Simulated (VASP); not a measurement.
# TaSi2 (P1) in VASP: single point with PBEsol

Aim: the single point of TaSi2 with PBEsol.

All numbers are computed with VASP 6.6.1; they aren't measurements. Logs are shortened: lines on timing, memory, paths and dates and some standing lists are left out, and cuts for length are marked.

## Step 1: The cell of the first run

The typed cell holds 9 atoms: a = 4.586 Å, b = 4.814 Å, c = 6.608 Å, α = 90.56°, β = 93.32°, γ = 122.68°.

## Step 2: Single point, PBEsol (atoms moved at random and the cell strained at random)

INCAR reads:

```
PREC = Accurate
ENCUT = 520
EDIFF = 1E-7
ISMEAR = 0
SIGMA = 0.15
LREAL = F
LASPH = T
NELM = 60
ALGO = Fast
ISIF = 2
LWAVE = F
LCHARG = F
GGA = PS
NBANDS = 38
KPAR = 4
```

KPOINTS reads:

```
regular mesh
0
Gamma
  12 12 6
```

POSCAR reads:

```
TaSi2
1.0
    4.5804316905     -0.1767645175     -0.1379612110
   -2.4432984078      4.1479664584     -0.0241831872
   -0.1899749225     -0.1481343604      6.6033449641
Ta Si
3 6
Direct
    0.5040761137     -0.0086756284      0.4988565790
    0.5096734191      0.5099333227      0.8293329120
   -0.0394844314      0.4920879456      0.1934613484
    0.1670626354      0.3300045919      0.4952855461
    0.8392729363      0.1798965848      0.8220551748
    0.6847902124      0.8295669397      0.1610517552
    0.8478048432      0.6777841458      0.5035829797
    0.1639413069      0.8392840600      0.8284864903
    0.3228629644      0.1501180379      0.1678872144
```

Potentials or basis: VASP PAW PBE potentials, release 64 (Ta_pv, Si).

Launch:

```sh
$ cat potpaw_PBE.64/Ta_pv/POTCAR potpaw_PBE.64/Si/POTCAR > POTCAR
$ mpirun -np 4 vasp_std > vasp.out
```

OUTCAR:

```text
PREC = Accurate
   ENCUT = 520
   EDIFF = 1E-7
   ISMEAR = 0
   LREAL = F
   LASPH = T
   NELM = 60
   ISIF = 2
   GGA = PS

 ion  position               nearest neighbor table
   1  0.504  0.991  0.499-   5 2.41   7 2.54   4 2.56   9 2.56   8 2.63   6 2.67   4 2.68   7 2.71
                             4 2.79   7 2.79   3 2.99   3 3.07   2 3.21   2 3.29
   2  0.510  0.510  0.829-   4 2.49   6 2.49   8 2.53   5 2.59   7 2.60   8 2.72   5 2.72   9 2.73
                             5 2.73   8 2.78   3 3.11   1 3.21   1 3.29   3 3.55
   3  0.961  0.492  0.193-   7 2.42   9 2.46   4 2.47   6 2.55   9 2.68   6 2.72   5 2.73   6 2.82
                             8 2.85   9 2.91   1 2.99   1 3.07   2 3.11   2 3.55
   4  0.167  0.330  0.495-   3 2.47   2 2.49   1 2.56   5 2.58   9 2.60   7 2.62   7 2.66   1 2.68
                             7 2.76   1 2.79   6 3.02
   5  0.839  0.180  0.822-   1 2.41   4 2.58   2 2.59   8 2.61   8 2.68   6 2.71   2 2.72   2 2.73
                             3 2.73   8 2.75
   6  0.685  0.830  0.161-   9 2.46   2 2.49   3 2.55   7 2.58   1 2.67   5 2.71   3 2.72   9 2.76
                             9 2.81   3 2.82   4 3.02
   7  0.848  0.678  0.504-   8 2.39   3 2.42   1 2.54   6 2.58   2 2.60   4 2.62   4 2.66   1 2.71
                             4 2.76   1 2.79   9 3.14
   8  0.164  0.839  0.828-   7 2.39   9 2.52   2 2.53   5 2.61   1 2.63   5 2.68   2 2.72   5 2.75
                             2 2.78   3 2.85
   9  0.323  0.150  0.168-   3 2.46   6 2.46   8 2.52   1 2.56   4 2.60   3 2.68   2 2.73   6 2.76
                             6 2.81   3 2.91   7 3.14

  LATTYP: Found a triclinic cell.
 ALAT       =     4.5126571252
 B/A-ratio  =     1.0668076787
 C/A-ratio  =     1.4642676426
 COS(alpha) =     0.0097445908
 COS(beta)  =     0.0692513605
 COS(gamma) =     0.5180626906

  Lattice vectors:

 A1 = (  -2.1371332827,  -3.9712019409,   0.1621443982)
 A2 = (   2.4432984078,  -4.1479664584,   0.0241831872)
 A3 = (  -0.1899749225,  -0.1481343604,   6.6033449641)

Analysis of symmetry for initial positions (statically):
=====================================================================
 Subroutine PRICEL returns:
 Original cell was already a primitive cell.

 Routine SETGRP: Setting up the symmetry group for a
 triclinic supercell.

 Subroutine GETGRP returns: Found  1 space group operations
 (whereof  1 operations were pure point group operations)
 out of a pool of  2 trial point group operations.

The static configuration has the point symmetry C_1 .

Analysis of symmetry for dynamics (positions and initial velocities):
=====================================================================
 Subroutine PRICEL returns:
 Original cell was already a primitive cell.

 Routine SETGRP: Setting up the symmetry group for a
 triclinic supercell.

 Subroutine GETGRP returns: Found  1 space group operations
 (whereof  1 operations were pure point group operations)
 out of a pool of  2 trial point group operations.

The dynamic configuration has the point symmetry C_1 .

 Subroutine INISYM returns: Found  1 space group operations
 (whereof  1 operations are pure point group operations),
 and found     1 'primitive' translations

----------------------------------------------------------------------------------------

                                     Primitive cell

  volume of cell :     122.4323

  direct lattice vectors                    reciprocal lattice vectors
     4.580431691 -0.176764517 -0.137961211     0.223689874  0.131815978  0.009392504
    -2.443298408  4.147966458 -0.024183187     0.009700656  0.246829926  0.005816276
    -0.189974923 -0.148134360  6.603344964     0.004708995  0.003657938  0.151655935

  length of vectors
     4.585916862  4.814137272  6.607737811     0.259809220  0.247088940  0.151773113

  position of ions in fractional coordinates (direct lattice)
     0.504076114  0.991324372  0.498856579
     0.509673419  0.509933323  0.829332912
     0.960515569  0.492087946  0.193461348
     0.167062635  0.330004592  0.495285546
     0.839272936  0.179896585  0.822055175
     0.684790212  0.829566940  0.161051755
     0.847804843  0.677784146  0.503582980
     0.163941307  0.839284060  0.828486490
     0.322862964  0.150118038  0.167887214

  ion indices of the primitive-cell ions
   primitive index   ion index
                 1           1
                 2           2
                 3           3
                 4           4
                 5           5
                 6           6
                 7           7
                 8           8
                 9           9

----------------------------------------------------------------------------------------

 KPOINTS: regular mesh

Automatic generation of k-mesh.
 Grid dimensions read from file:
 generate k-points for:   12   12    6

 Generating k-lattice:

  Cartesian coordinates                     Fractional coordinates (reciprocal lattice)
     0.018640823  0.010984665  0.000782709     0.083333333  0.000000000 -0.000000000
     0.000808388  0.020569161  0.000484690     0.000000000  0.083333333  0.000000000
     0.000784833  0.000609656  0.025275989    -0.000000000  0.000000000  0.166666667

  Length of vectors
     0.021650768  0.020590745  0.025295519

  Shift w.r.t. Gamma in fractional coordinates (k-lattice)
     0.000000000  0.000000000  0.000000000

 Subroutine IBZKPT returns following result:
 ===========================================

 Found    436 irreducible k-points:

 Following reciprocal coordinates:
            Coordinates               Weight
  0.000000  0.000000  0.000000      1.000000
  0.083333 -0.000000 -0.000000      2.000000
  0.166667 -0.000000 -0.000000      2.000000
  0.250000 -0.000000 -0.000000      2.000000
  0.333333 -0.000000 -0.000000      2.000000
  0.416667 -0.000000 -0.000000      2.000000
[... 16 lines left out ...]
  0.250000  0.166667 -0.000000      2.000000
  0.333333  0.166667 -0.000000      2.000000
 [... further k-points ...]
   k-points           NKPTS =    436   k-points in BZ     NKDIM =    436   number of bands    NBANDS=     38
   number of dos      NEDOS =    301   number of ions     NIONS =      9
   total plane-waves  NPLWV =  64800
   dimension x,y,z NGX =    36 NGY =   36 NGZ =   50
   dimension x,y,z NGXF=    72 NGYF=   72 NGZF=  100
   ions per type =               3   6
   NGX,Y,Z   is equivalent  to a cutoff of  13.05, 12.43, 12.58 a.u.
   NGXF,Y,Z  is equivalent  to a cutoff of  26.10, 24.86, 25.16 a.u.
 SYSTEM =  unknown system
   PREC   = accura    normal or accurate (medium, high low for compatibility)
   ISTART =      0    job   : 0-new  1-cont  2-samecut
   ICHARG =      2    charge: 1-file 2-atom 10-const
   ISPIN  =      1    spin polarized calculation?
   LNONCOLLINEAR =      F non collinear calculations
   LSORBIT =      F    spin-orbit coupling
   LASPH  =      T    aspherical Exc in radial PAW
   ENCUT  =  520.0 eV  38.22 Ry    6.18 a.u.   8.53  8.95 12.29*2*pi/ulx,y,z
   NELM   =     60;   NELMIN=  2; NELMDL= -5     # of ELM steps
   EDIFF  = 0.1E-06   stopping-criterion for ELM
   LREAL  =      F    real-space projection
   EDIFFG = 0.1E-05   stopping-criterion for IOM
   NSW    =      0    number of steps for IOM
   IBRION =     -1    ionic relax: 0-MD 1-quasi-New 2-CG
   NFREE  =      0    steps in history (QN), initial steepest desc. (CG)
   ISIF   =      2    stress and relaxation
   ISYM   =      2    0-nonsym 1-usesym 2-fastsym
   POTIM  = 0.5000    time-step for ionic-motion
   TEBEG  =    0.0;   TEEND  =   0.0 temperature during run
   PSTRESS=    0.0 pullay stress
   NELECT =      57.0000    total number of electrons
   NUPDOWN=      -1.0000    fix difference up-down
   EMIN   =  10.00;   EMAX   =-10.00  energy-range for DOS
   EFERMI =   0.00;   METHOD = LEGACY
   ISMEAR =     0;   SIGMA  =   0.15  broadening in eV -4-tet -1-fermi 0-gaus
   EFERMI_NEDOS =   21; number of points for ismear=-14 and -15
   IALGO  =     68    algorithm
   IMIX   =      4    mixing-type and parameters
     AMIX     =   0.40;   BMIX     =  1.00
     AMIX_MAG =   1.60;   BMIX_MAG =  1.00
  volume/ion in A,a.u.               =      13.60        91.80
  Fermi-wavevector in a.u.,A,eV,Ry     =   1.268823  2.397728 21.904184  1.609912
  Thomas-Fermi vector in A             =   2.401897
   LORBIT       =      0    0 simple, 1 ext, 2 COOP (PROOUT), +10 PAW based schemes
   GGA     = PS    functional components
   LHFCALC =     F    Hartree Fock is set to
   AEXX    =    0.0000 exact exchange contribution
   IVDW    =     0    specifies the selected vdW correction
   LEPSILON=     F    determine dielectric tensor
   LRPA    =     F    only Hartree local field effects (RPA)
 non-spin polarized calculation
 RMM-DIIS sequential band-by-band and
 Gauss-broadening in eV      SIGMA  =   0.15
  energy-cutoff  :      520.00
  volume of cell :      122.43
 maximum number of plane-waves:      3324
 NGX is ok and might be reduce to    36

 number of electron      56.9999999 magnetization

 Free energy of the ion-electron system (eV)
  ---------------------------------------------------
  ext. energy  EPLUGINS =         0.00000000
  ---------------------------------------------------
  free energy    TOTEN  =       -75.31681431 eV

  energy without entropy =      -75.28042807  energy(sigma->0) =      -75.29862119

 E-fermi :   9.9454     XC(G=0): -12.4219

 val. band max:        9.9408014334   @ k =   0.0000   0.5000  -0.0000
 cond. band min:       9.9472438031   @ k =  -0.4167   0.0833   0.3333
 fundamental gap:      0.0064423697
 Fermi energy:         9.9453737571

 k-point     1 :       0.0000    0.0000    0.0000
  band No.  band energies     occupation
      1     -24.2599      2.00000
      2     -24.2135      2.00000
      3     -24.1865      2.00000
      4     -24.1273      2.00000
      5     -24.0691      2.00000
      6     -24.0464      2.00000
[... 30 lines left out ...]
     37      14.2719      0.00000
     38      14.4377      0.00000

 k-point     2 :       0.0833   -0.0000   -0.0000
  band No.  band energies     occupation
      1     -24.2618      2.00000
      2     -24.2258      2.00000
      3     -24.1765      2.00000
      4     -24.1274      2.00000
      5     -24.0690      2.00000
      6     -24.0454      2.00000
[... 30 lines left out ...]
     37      14.1287      0.00000
     38      14.4525      0.00000

 k-point     3 :       0.1667   -0.0000   -0.0000
  band No.  band energies     occupation
      1     -24.2668      2.00000
      2     -24.2449      2.00000
      3     -24.1648      2.00000
      4     -24.1266      2.00000
      5     -24.0693      2.00000
      6     -24.0423      2.00000
[... 30 lines left out ...]
     37      13.9414      0.00000
     38      14.1019      0.00000

 k-point     4 :       0.2500   -0.0000   -0.0000
  band No.  band energies     occupation
      1     -24.2737      2.00000
      2     -24.2616      2.00000
      3     -24.1600      2.00000
      4     -24.1229      2.00000
      5     -24.0709      2.00000
      6     -24.0385      2.00000
[... 30 lines left out ...]
     37      13.8759      0.00000
     38      14.0609      0.00000
[... 703 lines left out ...]
      4     -24.1063      2.00000
      5     -24.0888      2.00000
      6     -24.0236      2.00000
[... 30 lines left out ...]
     37      13.7169      0.00000
     38      14.0399      0.00000

 k-point    23 :       0.2500    0.1667   -0.0000
  band No.  band energies     occupation
      1     -24.2988      2.00000
      2     -24.2708      2.00000
      3     -24.1608      2.00000
      4     -24.1004      2.00000
      5     -24.0883      2.00000
      6     -24.0247      2.00000
[... 30 lines left out ...]
     37      13.4580      0.00000
     38      13.9938      0.00000

 k-point    24 :       0.3333    0.1667   -0.0000
  band No.  band energies     occupation
      1     -24.3011      2.00000
      2     -24.2715      2.00000
      3     -24.1666      2.00000
      4     -24.1034      2.00000
      5     -24.0806      2.00000
      6     -24.0287      2.00000
[... 30 lines left out ...]
     37      13.5968      0.00000
     38      13.9071      0.00000

 [... further k-points ...]

------------------------ aborting loop because EDIFF is reached ----------------------------------------

  FORCE on cell =-STRESS in cart. coord.  units (eV):
  Direction    XX          YY          ZZ          XY          YZ          ZX
  --------------------------------------------------------------------------------------
  -------------------------------------------------------------------------------------
  Total       19.8007299      8.3473964      8.9885787     11.5113560      7.5534851      6.8612107
  in kB      259.1168704    109.2359340    117.6265920    150.6402316     98.8466302     89.7873695
  external PRESSURE =     161.9931321 kB  Pullay stress =       0.0000000 kB

 VOLUME and BASIS-vectors are now :
 -----------------------------------------------------------------------------
  energy-cutoff  :      520.00
  volume of cell :      122.43
      direct lattice vectors                 reciprocal lattice vectors
     4.580431691 -0.176764517 -0.137961211     0.223689874  0.131815978  0.009392504
    -2.443298408  4.147966458 -0.024183187     0.009700656  0.246829926  0.005816276
    -0.189974923 -0.148134360  6.603344964     0.004708995  0.003657938  0.151655935

 POSITION                                       TOTAL-FORCE (eV/Angst)
 -----------------------------------------------------------------------------------
     -0.20799      3.94898      3.20061        -0.918709      0.080620     -0.799927
      0.93105      1.90224      5.39372        -0.382993     -0.888509      0.466866
      3.16051      1.84272      1.13308         3.373619      0.384082     -3.331999
     -0.13517      1.26595      3.23951         0.736137     -0.771354      0.090313
      3.24852      0.47608      5.30818         0.785253     -0.074066      1.803040
      1.07916      3.29611      0.94894        -1.096053      0.686429      0.656347
      2.13162      2.58697      3.19198        -1.479307      0.263890      0.568249
     -1.45709      3.32962      5.42787         0.428607      0.274971      0.807446
      1.08017      0.54074      1.06044        -1.446554      0.043937     -0.260335
 -----------------------------------------------------------------------------------
    total drift:                                0.000124     -0.000023     -0.000218

  FREE ENERGIE OF THE ION-ELECTRON SYSTEM (eV)
  ---------------------------------------------------
  free  energy   TOTEN  =       -75.3168143053 eV

  energy  without entropy=      -75.2804280666  energy(sigma->0) =      -75.29862119
```

It took 19 min on 4 MPI ranks of Oxide Virtual Turin-like, shared host; peak memory 1.4 GiB.

Results:

```yaml
Free_energy: -75.3168 eV
Pressure: 16.2 GPa
Largest_force: 4.757 eV/Å
Band_gap_on_the_k_mesh: zero (an odd number of electrons rules out a gap without spin polarisation)
```

Forces in eV/Å, atoms in the order of the input:
```
Ta  -0.919  0.081 -0.800
Ta  -0.383 -0.889  0.467
Ta   3.374  0.384 -3.332
Si   0.736 -0.771  0.090
Si   0.785 -0.074  1.803
Si  -1.096  0.686  0.656
Si  -1.479  0.264  0.568
Si   0.429  0.275  0.807
Si  -1.447  0.044 -0.260
```

Levels at points of the mesh, in eV from the Fermi level:
```
           k point  band 24  band 25  band 26  band 27  band 28  band 29  band 30  band 31  band 32  band 33
(0.00, 0.00, 0.00)    -2.56    -2.51    -2.28    -1.78    -1.53    -1.23     0.54     2.36     2.70     3.10
(0.50, 0.00, 0.00)    -1.90    -1.75    -1.06    -0.72    -0.26     0.22     0.97     1.24     1.99     2.32
(0.00, 0.50, 0.00)    -2.22    -1.94    -1.61    -1.13    -0.26     0.00     0.62     0.71     1.79     2.14
(0.50, 0.50, 0.00)    -2.46    -2.15    -1.04    -1.00    -0.37     0.22     0.85     1.23     1.39     2.18
(0.00, 0.00, 0.50)    -2.53    -2.14    -1.85    -1.45    -1.16     0.65     0.88     2.07     2.41     2.79
(0.50, 0.00, 0.50)    -2.17    -2.05    -1.90    -1.51    -0.35     0.24     1.45     2.15     2.37     2.69
(0.00, 0.50, 0.50)    -2.31    -2.09    -1.88    -1.48    -1.24     0.12     1.23     1.85     2.44     2.52
(0.50, 0.50, 0.50)    -2.24    -1.94    -1.92    -1.43    -0.66    -0.01     1.51     1.77     2.17     2.35
```

Caveat: the cell differs from its parent crystal (atoms moved at random and the cell strained at random); the stress differs along the axes, from 11 to 26 GPa; the PAW data sets were made with another functional, which shifts forces and pressure a little; spin-orbit coupling is left out, which moves the levels of the heavy elements; an odd number of electrons without spin polarisation forces a metal; a magnetic or distorted state may lie lower.
